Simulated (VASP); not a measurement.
# ZrH4 (C2/c) in VASP: single point with PBE

Aim: the single point of ZrH4 with PBE.

All numbers are computed with VASP 6.6.1; they aren't measurements. Logs are shortened: lines on timing, memory, paths and dates and some standing lists are left out, and cuts for length are marked.

## Step 1: The cell of the first run

It takes space group C2/c (No. 15, monoclinic). Conventional cell: a = 3.775 Å, b = 7.095 Å, c = 5.307 Å, α = 90.00°, β = 97.12°, γ = 90.00°. Within 2.6 Å of Zr (site symmetry 2) lie 12 H at 1.98 to 2.34 Å. Within 2.6 Å of H (site symmetry 1) lie 9 H at 1.79 to 2.54 Å and 3 Zr at 1.98 to 2.10 Å. Within 2.6 Å of H (site symmetry 1) lie 9 H at 1.96 to 2.54 Å and 3 Zr at 2.08 to 2.34 Å.

The cell was generated, and may not be a known phase.

## Step 2: Single point, PBE

The input, INCAR:

```
SYSTEM = ZrH4
PREC = Accurate
ENCUT = 500
EDIFF = 1E-6
ISMEAR = 0
SIGMA = 0.1
LREAL = .FALSE.
LASPH = .TRUE.
NELM = 120
ALGO = Normal
ISIF = 2
LWAVE = .FALSE.
LCHARG = .FALSE.
GGA = PE
NBANDS = 27
GGA_COMPAT = .FALSE.
```

The input, KPOINTS:

```
Automatic mesh
0
G
  6 6 4
  0 0 0
```

The input, POSCAR:

```
ZrH4
1.0
    1.8873484205     -3.5475775579      0.0000000000
    1.8873484205      3.5475775579      0.0000000000
   -0.6577800877      0.0000000000      5.2662116767
Zr H
2 8
Direct
    0.1882287644      0.8117712356      0.7500000000
    0.8117712356      0.1882287644      0.2500000000
    0.6598575976      0.2859228715      0.5803176065
    0.7140771285      0.3401424024      0.9196823935
    0.1652741915      0.2890387245      0.6442650462
    0.7109612755      0.8347258085      0.8557349538
    0.8347258085      0.7109612755      0.3557349538
    0.2890387245      0.1652741915      0.1442650462
    0.2859228715      0.6598575976      0.0803176065
    0.3401424024      0.7140771285      0.4196823935
```

Potentials or basis: VASP PAW PBE potentials, release 64 (Zr_sv, H).

The run is started by

```bash
$ cat potpaw_PBE.64/Zr_sv/POTCAR potpaw_PBE.64/H/POTCAR > POTCAR
$ mpirun -np 1 vasp_std > vasp.out
```

OUTCAR:

```text
SYSTEM = ZrH4
   PREC = Accurate
   ENCUT = 500
   EDIFF = 1E-6
   ISMEAR = 0
   LREAL = .FALSE.
   LASPH = .TRUE.
   NELM = 120
   ISIF = 2
   GGA = PE

 ion  position               nearest neighbor table
   1  0.188  0.812  0.750-   9 1.98  10 1.98   5 2.08   6 2.08   4 2.08   3 2.08   5 2.09   6 2.09
                             3 2.10   4 2.10   7 2.34   8 2.34   2 3.18   2 3.18   2 3.55   2 3.55
   2  0.812  0.188  0.250-   3 1.98   4 1.98   7 2.08   8 2.08  10 2.08   9 2.08   8 2.09   7 2.09
                             9 2.10  10 2.10   5 2.34   6 2.34   1 3.18   1 3.18   1 3.55   1 3.55
   3  0.660  0.286  0.580-   2 1.98   1 2.08   1 2.10
   4  0.714  0.340  0.920-   2 1.98   1 2.08   1 2.10
   5  0.165  0.289  0.644-   1 2.08   1 2.09   2 2.34
   6  0.711  0.835  0.856-   1 2.08   1 2.09   2 2.34
   7  0.835  0.711  0.356-   2 2.08   2 2.09   1 2.34
   8  0.289  0.165  0.144-   2 2.08   2 2.09   1 2.34
   9  0.286  0.660  0.080-   1 1.98   2 2.08   2 2.10
  10  0.340  0.714  0.420-   1 1.98   2 2.08   2 2.10

  LATTYP: Found a base centered monoclinic cell.
 ALAT       =     3.7746968410
 B/A-ratio  =     1.8796622390
 C/A-ratio  =     1.4059759408
 COS(beta)  =    -0.1239426438

  Lattice vectors:

 A1 = (   1.8873484205,  -3.5475775579,   0.0000000000)
 A2 = (   1.8873484205,   3.5475775579,   0.0000000000)
 A3 = (  -0.6577800877,   0.0000000000,   5.2662116767)

Analysis of symmetry for initial positions (statically):
=====================================================================
 Subroutine PRICEL returns:
 Original cell was already a primitive cell.

 Routine SETGRP: Setting up the symmetry group for a
 base centered monoclinic supercell.

 Subroutine GETGRP returns: Found  4 space group operations
 (whereof  2 operations were pure point group operations)
 out of a pool of  4 trial point group operations.

The static configuration has the point symmetry S_2 .
 The point group associated with its full space group is C_2h.

Analysis of symmetry for dynamics (positions and initial velocities):
=====================================================================
 Subroutine PRICEL returns:
 Original cell was already a primitive cell.

 Routine SETGRP: Setting up the symmetry group for a
 base centered monoclinic supercell.

 Subroutine GETGRP returns: Found  4 space group operations
 (whereof  2 operations were pure point group operations)
 out of a pool of  4 trial point group operations.

The dynamic configuration has the point symmetry S_2 .
 The point group associated with its full space group is C_2h.

 Subroutine INISYM returns: Found  4 space group operations
 (whereof  2 operations are pure point group operations),
 and found     1 'primitive' translations

----------------------------------------------------------------------------------------

                                     Primitive cell

  volume of cell :      70.5200

  direct lattice vectors                    reciprocal lattice vectors
     1.887348420 -3.547577558  0.000000000     0.264921937 -0.140941246  0.033090272
     1.887348420  3.547577558  0.000000000     0.264921937  0.140941246  0.033090272
    -0.657780088  0.000000000  5.266211677     0.000000000  0.000000000  0.189889822

  length of vectors
     4.018381588  4.018381588  5.307132942     0.301899046  0.301899046  0.189889822

  position of ions in fractional coordinates (direct lattice)
     0.188228764  0.811771236  0.750000000
     0.811771236  0.188228764  0.250000000
     0.659857598  0.285922871  0.580317607
     0.714077129  0.340142402  0.919682393
     0.165274192  0.289038725  0.644265046
     0.710961275  0.834725808  0.855734954
     0.834725808  0.710961275  0.355734954
     0.289038725  0.165274192  0.144265046
     0.285922871  0.659857598  0.080317607
     0.340142402  0.714077129  0.419682393

  ion indices of the primitive-cell ions
   primitive index   ion index
                 1           1
                 2           2
                 3           3
                 4           4
                 5           5
                 6           6
                 7           7
                 8           8
                 9           9
                10          10

----------------------------------------------------------------------------------------

 KPOINTS: Automatic mesh

Automatic generation of k-mesh.
 Grid dimensions read from file:
 generate k-points for:    6    6    4

 Generating k-lattice:

  Cartesian coordinates                     Fractional coordinates (reciprocal lattice)
     0.044153656 -0.023490208  0.005515045     0.166666667  0.000000000  0.000000000
     0.044153656  0.023490208  0.005515045     0.000000000  0.166666667  0.000000000
     0.000000000  0.000000000  0.047472456     0.000000000  0.000000000  0.250000000

  Length of vectors
     0.050316508  0.050316508  0.047472456

  Shift w.r.t. Gamma in fractional coordinates (k-lattice)
     0.000000000  0.000000000  0.000000000

 Subroutine IBZKPT returns following result:
 ===========================================

 Found     47 irreducible k-points:

 Following reciprocal coordinates:
            Coordinates               Weight
  0.000000  0.000000  0.000000      1.000000
  0.166667  0.000000  0.000000      4.000000
  0.333333  0.000000 -0.000000      4.000000
  0.500000  0.000000  0.000000      2.000000
  0.166667  0.166667  0.000000      2.000000
  0.333333  0.166667  0.000000      4.000000
[... 16 lines left out ...]
 -0.333333  0.166667  0.250000      4.000000
 -0.166667  0.166667  0.250000      4.000000
 [... further k-points ...]
   k-points           NKPTS =     47   k-points in BZ     NKDIM =     47   number of bands    NBANDS=     27
   number of dos      NEDOS =    301   number of ions     NIONS =     10
   total plane-waves  NPLWV =  36000
   dimension x,y,z NGX =    30 NGY =   30 NGZ =   40
   dimension x,y,z NGXF=    60 NGYF=   60 NGZF=   80
   ions per type =               2   8
   NGX,Y,Z   is equivalent  to a cutoff of  12.41, 12.41, 12.53 a.u.
   NGXF,Y,Z  is equivalent  to a cutoff of  24.82, 24.82, 25.06 a.u.
 SYSTEM =  ZrH4
   PREC   = accura    normal or accurate (medium, high low for compatibility)
   ISTART =      0    job   : 0-new  1-cont  2-samecut
   ICHARG =      2    charge: 1-file 2-atom 10-const
   ISPIN  =      1    spin polarized calculation?
   LNONCOLLINEAR =      F non collinear calculations
   LSORBIT =      F    spin-orbit coupling
   LASPH  =      T    aspherical Exc in radial PAW
   ENCUT  =  500.0 eV  36.75 Ry    6.06 a.u.   7.33  7.33  9.68*2*pi/ulx,y,z
   NELM   =    120;   NELMIN=  2; NELMDL= -5     # of ELM steps
   EDIFF  = 0.1E-05   stopping-criterion for ELM
   LREAL  =      F    real-space projection
   EDIFFG = 0.1E-04   stopping-criterion for IOM
   NSW    =      0    number of steps for IOM
   IBRION =     -1    ionic relax: 0-MD 1-quasi-New 2-CG
   NFREE  =      0    steps in history (QN), initial steepest desc. (CG)
   ISIF   =      2    stress and relaxation
   ISYM   =      2    0-nonsym 1-usesym 2-fastsym
   POTIM  = 0.5000    time-step for ionic-motion
   TEBEG  =    0.0;   TEEND  =   0.0 temperature during run
   PSTRESS=    0.0 pullay stress
   NELECT =      32.0000    total number of electrons
   NUPDOWN=      -1.0000    fix difference up-down
   EMIN   =  10.00;   EMAX   =-10.00  energy-range for DOS
   EFERMI =   0.00;   METHOD = LEGACY
   ISMEAR =     0;   SIGMA  =   0.10  broadening in eV -4-tet -1-fermi 0-gaus
   EFERMI_NEDOS =   21; number of points for ismear=-14 and -15
   IALGO  =     38    algorithm
   IMIX   =      4    mixing-type and parameters
     AMIX     =   0.40;   BMIX     =  1.00
     AMIX_MAG =   1.60;   BMIX_MAG =  1.00
  volume/ion in A,a.u.               =       7.05        47.59
  Fermi-wavevector in a.u.,A,eV,Ry     =   1.258020  2.377312 21.532760  1.582613
  Thomas-Fermi vector in A             =   2.391650
   LORBIT       =      0    0 simple, 1 ext, 2 COOP (PROOUT), +10 PAW based schemes
   GGA     = PE    functional components
   LHFCALC =     F    Hartree Fock is set to
   AEXX    =    0.0000 exact exchange contribution
   IVDW    =     0    specifies the selected vdW correction
   LEPSILON=     F    determine dielectric tensor
   LRPA    =     F    only Hartree local field effects (RPA)
 non-spin polarized calculation
 Gauss-broadening in eV      SIGMA  =   0.10
  energy-cutoff  :      500.00
  volume of cell :       70.52
 maximum number of plane-waves:      1802
 NGX is ok and might be reduce to    30
   NGX = 15   NGY = 15   NGZ = 19

 number of electron      32.0000004 magnetization

 Free energy of the ion-electron system (eV)
  ---------------------------------------------------
  ext. energy  EPLUGINS =         0.00000000
  ---------------------------------------------------
  free energy    TOTEN  =       -45.91571817 eV

  energy without entropy =      -45.91106597  energy(sigma->0) =      -45.91339207

 E-fermi :   6.6201     XC(G=0): -10.8085

 val. band max:        6.5852189980   @ k =  -0.1667   0.1667   0.2500
 cond. band min:       6.6749151581   @ k =  -0.3333   0.3333   0.2500
 fundamental gap:      0.0896961601
 Fermi energy:         6.6201410230

 k-point     1 :       0.0000    0.0000    0.0000
  band No.  band energies     occupation
      1     -42.8674      2.00000
      2     -42.7894      2.00000
      3     -21.2304      2.00000
      4     -20.8671      2.00000
      5     -20.8455      2.00000
      6     -20.8148      2.00000
[... 19 lines left out ...]
     26      14.0952      0.00000
     27      14.2243      0.00000

 k-point     2 :       0.1667    0.0000    0.0000
  band No.  band energies     occupation
      1     -42.8596      2.00000
      2     -42.7920      2.00000
      3     -21.1903      2.00000
      4     -20.9110      2.00000
      5     -20.8753      2.00000
      6     -20.8220      2.00000
[... 19 lines left out ...]
     26      13.4867      0.00000
     27      14.5977      0.00000

 k-point     3 :       0.3333    0.0000   -0.0000
  band No.  band energies     occupation
      1     -42.8402      2.00000
      2     -42.8008      2.00000
      3     -21.0983      2.00000
      4     -20.9805      2.00000
      5     -20.9470      2.00000
      6     -20.8737      2.00000
[... 19 lines left out ...]
     26      12.8290      0.00000
     27      13.5624      0.00000

 k-point     4 :       0.5000    0.0000    0.0000
  band No.  band energies     occupation
      1     -42.8211      2.00000
      2     -42.8146      2.00000
      3     -21.0668      2.00000
      4     -21.0089      2.00000
      5     -20.9483      2.00000
      6     -20.8783      2.00000
[... 19 lines left out ...]
     26      12.9427      0.00000
     27      13.6256      0.00000

 k-point     5 :       0.1667    0.1667    0.0000
  band No.  band energies     occupation
      1     -42.8424      2.00000
      2     -42.8001      2.00000
      3     -21.1007      2.00000
      4     -20.9658      2.00000
      5     -20.9614      2.00000
      6     -20.8460      2.00000
[... 19 lines left out ...]
     26      12.8434      0.00000
     27      13.8762      0.00000

 k-point     6 :       0.3333    0.1667    0.0000
  band No.  band energies     occupation
      1     -42.8211      2.00000
      2     -42.8146      2.00000
      3     -21.0555      2.00000
      4     -21.0202      2.00000
      5     -20.9391      2.00000
      6     -20.8919      2.00000
[... 444 lines left out ...]
      1     -42.8299      2.00000
      2     -42.8057      2.00000
      3     -21.1605      2.00000
      4     -21.0730      2.00000
      5     -20.9063      2.00000
      6     -20.8628      2.00000
[... 19 lines left out ...]
     26      13.7463      0.00000
     27      14.7462      0.00000

 k-point    22 :       0.5000    0.1667    0.2500
  band No.  band energies     occupation
      1     -42.8426      2.00000
      2     -42.7952      2.00000
      3     -21.2005      2.00000
      4     -21.0231      2.00000
      5     -20.9354      2.00000
      6     -20.8650      2.00000
[... 19 lines left out ...]
     26      13.1491      0.00000
     27      14.3389      0.00000

 k-point    23 :      -0.3333    0.1667    0.2500
  band No.  band energies     occupation
      1     -42.8524      2.00000
      2     -42.7945      2.00000
      3     -21.1920      2.00000
      4     -20.9323      2.00000
      5     -20.9046      2.00000
      6     -20.8535      2.00000
[... 19 lines left out ...]
     26      13.5640      0.00000
     27      14.4885      0.00000

 k-point    24 :      -0.1667    0.1667    0.2500
  band No.  band energies     occupation
      1     -42.8534      2.00000
      2     -42.8005      2.00000
      3     -21.1484      2.00000
      4     -20.8847      2.00000
      5     -20.8598      2.00000
      6     -20.8499      2.00000
[... 19 lines left out ...]
     26      14.2071      0.00000
     27      15.0255      0.00000

 [... further k-points ...]
[... 5 lines left out ...]
  --------------------------------------------------------------------------------------
  -------------------------------------------------------------------------------------
  Total        0.2630834     -1.0084620      0.5258682      0.0000000      0.0000000     -0.3110234
  in kB        5.9771161    -22.9117277     11.9474504      0.0000000      0.0000000     -7.0662889
  external PRESSURE =      -1.6623871 kB  Pullay stress =       0.0000000 kB

 VOLUME and BASIS-vectors are now :
 -----------------------------------------------------------------------------
  energy-cutoff  :      500.00
  volume of cell :       70.52
      direct lattice vectors                 reciprocal lattice vectors
     1.887348420 -3.547577558  0.000000000     0.264921937 -0.140941246  0.033090272
     1.887348420  3.547577558  0.000000000     0.264921937  0.140941246  0.033090272
    -0.657780088  0.000000000  5.266211677     0.000000000  0.000000000  0.189889822

 POSITION                                       TOTAL-FORCE (eV/Angst)
 -----------------------------------------------------------------------------------
      1.39401      2.21207      3.94966        -0.000000     -0.010314     -0.000000
      1.72290     -2.21207      1.31655        -0.000000      0.010314      0.000000
      1.40330     -1.32656      3.05608         0.048344     -0.001107     -0.038240
      1.38473     -1.32656      4.84324        -0.048344     -0.001107      0.038240
      0.43366      0.43906      3.39284         0.002213     -0.010844     -0.052453
      2.35436      0.43906      4.50648        -0.002213     -0.010844      0.052453
      2.68325     -0.43906      1.87338        -0.002213      0.010844      0.052453
      0.76255     -0.43906      0.75973         0.002213      0.010844     -0.052453
      1.73219      1.32656      0.42297         0.048344      0.001107     -0.038240
      1.71362      1.32656      2.21014        -0.048344      0.001107      0.038240
 -----------------------------------------------------------------------------------
    total drift:                                0.000000      0.000000     -0.000000

  FREE ENERGIE OF THE ION-ELECTRON SYSTEM (eV)
  ---------------------------------------------------
  free  energy   TOTEN  =       -45.9157181725 eV

  energy  without entropy=      -45.9110659671  energy(sigma->0) =      -45.91339207
```

Wall time 90 s (1 thread of Intel Xeon (Emerald Rapids), shared host); peak memory 0.22 GiB.

Results:

```yaml
Free_energy: -45.9157 eV
Pressure: -0.2 GPa
Largest_force: 0.062 eV/Å
Band_gap_on_the_k_mesh: zero (bands 16 and 17 overlap by 1.32 eV)
```

Forces on the atoms (eV/Å):
```
Zr   0.000 -0.010  0.000
Zr   0.000  0.010  0.000
H    0.048 -0.001 -0.038
H   -0.048 -0.001  0.038
H    0.002 -0.011 -0.052
H   -0.002 -0.011  0.052
H   -0.002  0.011  0.052
H    0.002  0.011 -0.052
H    0.048  0.001 -0.038
H   -0.048  0.001  0.038
```

Levels at points of the mesh, in eV from the Fermi level:
| k point | band 12 | band 13 | band 14 | band 15 | band 16 | band 17 | band 18 | band 19 | band 20 | band 21 |
| --- | --- | --- | --- | --- | --- | --- | --- | --- | --- | --- |
| (0.00, 0.00, 0.00) | -4.50 | -4.01 | -3.25 | -2.32 | -1.39 | -0.66 | 0.89 | 1.03 | 2.34 | 4.06 |
| (0.50, 0.00, 0.00) | -5.11 | -4.69 | -4.00 | -2.93 | 0.64 | 1.20 | 1.30 | 2.26 | 2.55 | 2.64 |
| (0.50, 0.50, 0.00) | -5.04 | -3.92 | -3.79 | -0.63 | -0.21 | 0.16 | 1.95 | 1.98 | 2.02 | 2.14 |
| (0.00, 0.00, 0.50) | -4.68 | -3.99 | -3.99 | -2.05 | -2.05 | 1.05 | 1.05 | 2.38 | 2.38 | 3.71 |
| (0.50, 0.00, 0.50) | -5.60 | -4.52 | -3.72 | -3.56 | -0.20 | 1.67 | 1.76 | 2.05 | 2.08 | 2.80 |
| (0.50, 0.50, 0.50) | -5.69 | -3.48 | -3.48 | -1.85 | -1.85 | 1.45 | 1.45 | 2.27 | 2.27 | 2.59 |

The gap in the log of VASP goes by the Fermi energy; the results here count the filled bands.